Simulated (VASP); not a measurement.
# Ca2PF6 (P-3m1) in VASP: single point with PBE

Aim: the single point of Ca2PF6 with PBE.

Program: VASP 6.6.1. These are calculated values, not measurements. Logs are shortened: lines on timing, memory, paths and dates and some standing lists are left out, and cuts for length are marked.

## 1. The cell of the first run

Symmetry: P-3m1, No. 164, trigonal system. The conventional cell has a = 5.818 Å, b = 5.818 Å, c = 4.571 Å, α = 90.00°, β = 90.00°, γ = 120.00°. Within 2.2 Å of P (site symmetry -3m) lie 6 F at 1.65 Å. Within 2.4 Å of F (site symmetry m) lie 1 P at 1.65 Å and 4 F at 2.29 to 2.37 Å. Within 3.9 Å of Ca (site symmetry 3m) lie 12 F at 2.97 to 3.06 Å and 3 P at 3.65 Å and 3 Ca at 3.78 Å.

## 2. Single point, PBE

Contents of INCAR:

```
ALGO = Normal ; EDIFF = 1E-6
ENCUT = 1350 ; GGA = PE
GGA_COMPAT = F ; ISIF = 2
ISMEAR = -1 ; LASPH = T
LCHARG = T ; LELF = T
LREAL = F ; LVHAR = T
LWAVE = F ; NBANDS = 44
NELM = 120 ; PREC = Accurate
SIGMA = 0.0329
```

Contents of KPOINTS:

```
k-points
0
Gamma
  4 4 4
```

Contents of POSCAR:

```
Ca2PF6
1.0
    2.9091390000      5.0387720000      0.0000000000
   -2.9091390000      5.0387720000      0.0000000000
    0.0000000000      0.0000000000      4.5710470000
P F Ca
1 6 2
Direct
    0.0000000000      0.0000000000      0.0000000000
    0.1360000000      0.7280000000      0.2000000000
    0.1360000000      0.1360000000      0.2000000000
    0.7280000000      0.1360000000      0.2000000000
    0.8640000000      0.2720000000      0.8000000000
    0.2720000000      0.8640000000      0.8000000000
    0.8640000000      0.8640000000      0.8000000000
    0.3333300000      0.3333400000      0.6900000000
    0.6666700000      0.6666600000      0.3100000000
```

Potentials or basis: VASP PAW PBE potentials, release 64 (P, F_h, Ca_sv).

Command:

```bash
> cat potpaw_PBE.64/P/POTCAR potpaw_PBE.64/F_h/POTCAR potpaw_PBE.64/Ca_sv/POTCAR > POTCAR
> mpirun -np 1 vasp_std > vasp.out
```

OUTCAR:

```text
EDIFF = 1E-6
   ENCUT = 1350
   GGA = PE
   ISIF = 2
   ISMEAR = -1
   LASPH = T
   LREAL = F
   NELM = 120
   PREC = Accurate

 ion  position               nearest neighbor table
   1  0.000  0.000  0.000-   3 1.65   7 1.65   4 1.65   5 1.65   6 1.65   2 1.65
   2  0.136  0.728  0.200-   1 1.65
   3  0.136  0.136  0.200-   1 1.65
   4  0.728  0.136  0.200-   1 1.65
   5  0.864  0.272  0.800-   1 1.65
   6  0.272  0.864  0.800-   1 1.65
   7  0.864  0.864  0.800-   1 1.65
   8  0.333  0.333  0.690-
   9  0.667  0.667  0.310-

  LATTYP: Found a hexagonal cell.
 ALAT       =     5.8182740559
 C/A-ratio  =     0.7856362482

  Lattice vectors:

 A1 = (   2.9091390000,  -5.0387720000,   0.0000000000)
 A2 = (   2.9091390000,   5.0387720000,   0.0000000000)
 A3 = (   0.0000000000,   0.0000000000,   4.5710470000)

Analysis of symmetry for initial positions (statically):
=====================================================================
 Subroutine PRICEL returns:
 Original cell was already a primitive cell.

 Routine SETGRP: Setting up the symmetry group for a
 hexagonal supercell.

 Subroutine GETGRP returns: Found  4 space group operations
 (whereof  4 operations were pure point group operations)
 out of a pool of 24 trial point group operations.

The static configuration has the point symmetry C_2h.

Analysis of symmetry for dynamics (positions and initial velocities):
=====================================================================
 Subroutine PRICEL returns:
 Original cell was already a primitive cell.

 Routine SETGRP: Setting up the symmetry group for a
 hexagonal supercell.

 Subroutine GETGRP returns: Found  4 space group operations
 (whereof  4 operations were pure point group operations)
 out of a pool of 24 trial point group operations.

The dynamic configuration has the point symmetry C_2h.

 Subroutine INISYM returns: Found  4 space group operations
 (whereof  4 operations are pure point group operations),
 and found     1 'primitive' translations

----------------------------------------------------------------------------------------

                                     Primitive cell

  volume of cell :     134.0093

  direct lattice vectors                    reciprocal lattice vectors
     2.909139000  5.038772000  0.000000000     0.171872159  0.099230527  0.000000000
    -2.909139000  5.038772000  0.000000000    -0.171872159  0.099230527  0.000000000
     0.000000000  0.000000000  4.571047000     0.000000000  0.000000000  0.218768260

  length of vectors
     5.818274056  5.818274056  4.571047000     0.198460919  0.198460919  0.218768260

  position of ions in fractional coordinates (direct lattice)
     0.000000000  0.000000000  0.000000000
     0.136000000  0.728000000  0.200000000
     0.136000000  0.136000000  0.200000000
     0.728000000  0.136000000  0.200000000
     0.864000000  0.272000000  0.800000000
     0.272000000  0.864000000  0.800000000
     0.864000000  0.864000000  0.800000000
     0.333330000  0.333340000  0.690000000
     0.666670000  0.666660000  0.310000000

  ion indices of the primitive-cell ions
   primitive index   ion index
                 1           1
                 2           2
                 3           3
                 4           4
                 5           5
                 6           6
                 7           7
                 8           8
                 9           9

----------------------------------------------------------------------------------------

 KPOINTS: k-points

Automatic generation of k-mesh.
 Grid dimensions read from file:
 generate k-points for:    4    4    4

 Generating k-lattice:

  Cartesian coordinates                     Fractional coordinates (reciprocal lattice)
     0.042968040  0.024807632  0.000000000     0.250000000  0.000000000  0.000000000
    -0.042968040  0.024807632  0.000000000     0.000000000  0.250000000  0.000000000
     0.000000000  0.000000000  0.054692065     0.000000000  0.000000000  0.250000000

  Length of vectors
     0.049615230  0.049615230  0.054692065

  Shift w.r.t. Gamma in fractional coordinates (k-lattice)
     0.000000000  0.000000000  0.000000000

 Subroutine IBZKPT returns following result:
 ===========================================

 Found     24 irreducible k-points:

 Following reciprocal coordinates:
            Coordinates               Weight
  0.000000  0.000000  0.000000      1.000000
  0.250000  0.000000  0.000000      4.000000
  0.000000  0.250000  0.000000      2.000000
  0.500000  0.000000  0.000000      2.000000
  0.000000  0.500000  0.000000      1.000000
  0.500000  0.250000  0.000000      2.000000
[... 16 lines left out ...]
  0.500000  0.250000  0.500000      2.000000
  0.250000  0.500000  0.500000      4.000000
   k-points           NKPTS =     24   k-points in BZ     NKDIM =     24   number of bands    NBANDS=     44
   number of dos      NEDOS =    301   number of ions     NIONS =      9
   total plane-waves  NPLWV = 274400
   dimension x,y,z NGX =    70 NGY =   70 NGZ =   56
   dimension x,y,z NGXF=   140 NGYF=  140 NGZF=  112
   ions per type =               1   6   2
   NGX,Y,Z   is equivalent  to a cutoff of  20.00, 20.00, 20.37 a.u.
   NGXF,Y,Z  is equivalent  to a cutoff of  40.00, 40.00, 40.73 a.u.
 SYSTEM =  unknown system
   PREC   = accura    normal or accurate (medium, high low for compatibility)
   ISTART =      0    job   : 0-new  1-cont  2-samecut
   ICHARG =      2    charge: 1-file 2-atom 10-const
   ISPIN  =      1    spin polarized calculation?
   LNONCOLLINEAR =      F non collinear calculations
   LSORBIT =      F    spin-orbit coupling
   LASPH  =      T    aspherical Exc in radial PAW
   ENCUT  = 1350.0 eV  99.22 Ry    9.96 a.u.  17.43 17.43 13.69*2*pi/ulx,y,z
   NELM   =    120;   NELMIN=  2; NELMDL= -5     # of ELM steps
   EDIFF  = 0.1E-05   stopping-criterion for ELM
   LREAL  =      F    real-space projection
[... 7 lines left out ...]
   TEBEG  =    0.0;   TEEND  =   0.0 temperature during run
   PSTRESS=    0.0 pullay stress
   NELECT =      67.0000    total number of electrons
   NUPDOWN=      -1.0000    fix difference up-down
   EMIN   =  10.00;   EMAX   =-10.00  energy-range for DOS
   EFERMI =   0.00;   METHOD = LEGACY
   ISMEAR =    -1;   SIGMA  =   0.03  broadening in eV -4-tet -1-fermi 0-gaus
   EFERMI_NEDOS =   21; number of points for ismear=-14 and -15
   IALGO  =     38    algorithm
   IMIX   =      4    mixing-type and parameters
     AMIX     =   0.40;   BMIX     =  1.00
     AMIX_MAG =   1.60;   BMIX_MAG =  1.00
  volume/ion in A,a.u.               =      14.89       100.48
  Fermi-wavevector in a.u.,A,eV,Ry     =   1.299336  2.455389 22.970364  1.688274
  Thomas-Fermi vector in A             =   2.430606
   LORBIT       =      0    0 simple, 1 ext, 2 COOP (PROOUT), +10 PAW based schemes
   GGA     = PE    functional components
   LHFCALC =     F    Hartree Fock is set to
   AEXX    =    0.0000 exact exchange contribution
   IVDW    =     0    specifies the selected vdW correction
   LEPSILON=     F    determine dielectric tensor
   LRPA    =     F    only Hartree local field effects (RPA)
 non-spin polarized calculation
  energy-cutoff  :     1350.00
  volume of cell :      134.01
 maximum number of plane-waves:     15172
 NGX is ok and might be reduce to    70

 number of electron      67.0000004 magnetization

 Free energy of the ion-electron system (eV)
  ---------------------------------------------------
  ext. energy  EPLUGINS =         0.00000000
  ---------------------------------------------------
  free energy    TOTEN  =       -37.63352477 eV

  energy without entropy =      -37.61122454  energy(sigma->0) =      -37.62237466

 E-fermi :   6.4651     XC(G=0):  -9.3248

 val. band max:        6.4564352315   @ k =   0.2500   0.0000   0.0000
 cond. band min:       6.4755872626   @ k =   0.2500   0.5000   0.5000
 fundamental gap:      0.0191520311
 Fermi energy:         6.4651483209

 k-point     1 :       0.0000    0.0000    0.0000
  band No.  band energies     occupation
      1     -37.2436      2.00000
      2     -37.2313      2.00000
      3     -24.6128      2.00000
      4     -22.7916      2.00000
      5     -22.7916      2.00000
      6     -22.4937      2.00000
[... 36 lines left out ...]
     43       8.5546      0.00000
     44       8.5547      0.00000

 k-point     2 :       0.2500    0.0000    0.0000
  band No.  band energies     occupation
      1     -37.2420      2.00000
      2     -37.2329      2.00000
      3     -24.6102      2.00000
      4     -22.8010      2.00000
      5     -22.7951      2.00000
      6     -22.4876      2.00000
[... 36 lines left out ...]
     43       8.5826      0.00000
     44       8.6499      0.00000

 k-point     3 :       0.0000    0.2500    0.0000
  band No.  band energies     occupation
      1     -37.2420      2.00000
      2     -37.2329      2.00000
      3     -24.6102      2.00000
      4     -22.8010      2.00000
      5     -22.7951      2.00000
      6     -22.4876      2.00000
[... 36 lines left out ...]
     43       8.5826      0.00000
     44       8.6499      0.00000

 k-point     4 :       0.5000    0.0000    0.0000
  band No.  band energies     occupation
      1     -37.2394      2.00000
      2     -37.2354      2.00000
      3     -24.6076      2.00000
      4     -22.8104      2.00000
      5     -22.7986      2.00000
      6     -22.4812      2.00000
[... 882 lines left out ...]
     43       8.6040      0.00000
     44       8.6391      0.00000

 k-point    23 :       0.5000    0.2500    0.5000
  band No.  band energies     occupation
      1     -37.2384      2.00000
      2     -37.2353      2.00000
      3     -24.5486      2.00000
      4     -22.7750      2.00000
      5     -22.7647      2.00000
      6     -22.5745      2.00000
[... 36 lines left out ...]
     43       8.4399      0.00000
     44       8.8714      0.00000

 k-point    24 :       0.2500    0.5000    0.5000
  band No.  band energies     occupation
      1     -37.2384      2.00000
      2     -37.2353      2.00000
      3     -24.5486      2.00000
      4     -22.7750      2.00000
      5     -22.7647      2.00000
      6     -22.5746      2.00000
[... 36 lines left out ...]
     43       8.4397      0.00000
     44       8.8898      0.00000

------------------------ aborting loop because EDIFF is reached ----------------------------------------

  FORCE on cell =-STRESS in cart. coord.  units (eV):
  Direction    XX          YY          ZZ          XY          YZ          ZX
  --------------------------------------------------------------------------------------
  -------------------------------------------------------------------------------------
  Total        9.6265506      9.6265788      9.5917793      0.0000395      0.0000024     -0.0000042
  in kB      115.0923399    115.0926769    114.6766239      0.0004720      0.0000286     -0.0000497
  external PRESSURE =     114.9538802 kB  Pullay stress =       0.0000000 kB

 VOLUME and BASIS-vectors are now :
 -----------------------------------------------------------------------------
  energy-cutoff  :     1350.00
  volume of cell :      134.01
      direct lattice vectors                 reciprocal lattice vectors
     2.909139000  5.038772000  0.000000000     0.171872159  0.099230527  0.000000000
    -2.909139000  5.038772000  0.000000000    -0.171872159  0.099230527  0.000000000
     0.000000000  0.000000000  4.571047000     0.000000000  0.000000000  0.218768260

 POSITION                                       TOTAL-FORCE (eV/Angst)
 -----------------------------------------------------------------------------------
      0.00000      0.00000      0.00000        -0.000000      0.000000      0.000000
     -1.72221      4.35350      0.91421         0.510177     -0.294551      0.834285
      0.00000      1.37055      0.91421        -0.000011      0.589116      0.834326
      1.72221      4.35350      0.91421        -0.510195     -0.294548      0.834326
      1.72221      5.72404      3.65684        -0.510177      0.294551     -0.834285
     -1.72221      5.72404      3.65684         0.510195      0.294548     -0.834326
      0.00000      8.70700      3.65684         0.000011     -0.589116     -0.834326
     -0.00003      3.35920      3.15402         0.000014     -0.000008      0.264845
      0.00003      6.71835      1.41702        -0.000014      0.000008     -0.264845
 -----------------------------------------------------------------------------------
    total drift:                                0.000000      0.000000      0.000000

  FREE ENERGIE OF THE ION-ELECTRON SYSTEM (eV)
  ---------------------------------------------------
  free  energy   TOTEN  =       -37.6335247728 eV

  energy  without entropy=      -37.6112245446  energy(sigma->0) =      -37.62237466
```

Wall time 8.5 min (1 thread of Intel Xeon Platinum 8488C (Sapphire Rapids), shared host); peak memory 0.88 GiB.

Results:

| Item | Value |
| --- | --- |
| Free energy | -37.6335 eV |
| Pressure | 11.5 GPa |
| Largest force | 1.021 eV/Å |
| Band gap on the k mesh | zero (an odd number of electrons rules out a gap without spin polarisation) |

Forces on the atoms (eV/Å):
```
P    0.000  0.000  0.000
F    0.510 -0.295  0.834
F    0.000  0.589  0.834
F   -0.510 -0.295  0.834
F   -0.510  0.295 -0.834
F    0.510  0.295 -0.834
F    0.000 -0.589 -0.834
Ca   0.000  0.000  0.265
Ca   0.000  0.000 -0.265
```

Caveat: the cell stands under pressure; an odd number of electrons without spin polarisation forces a metal; a magnetic or distorted state may lie lower.
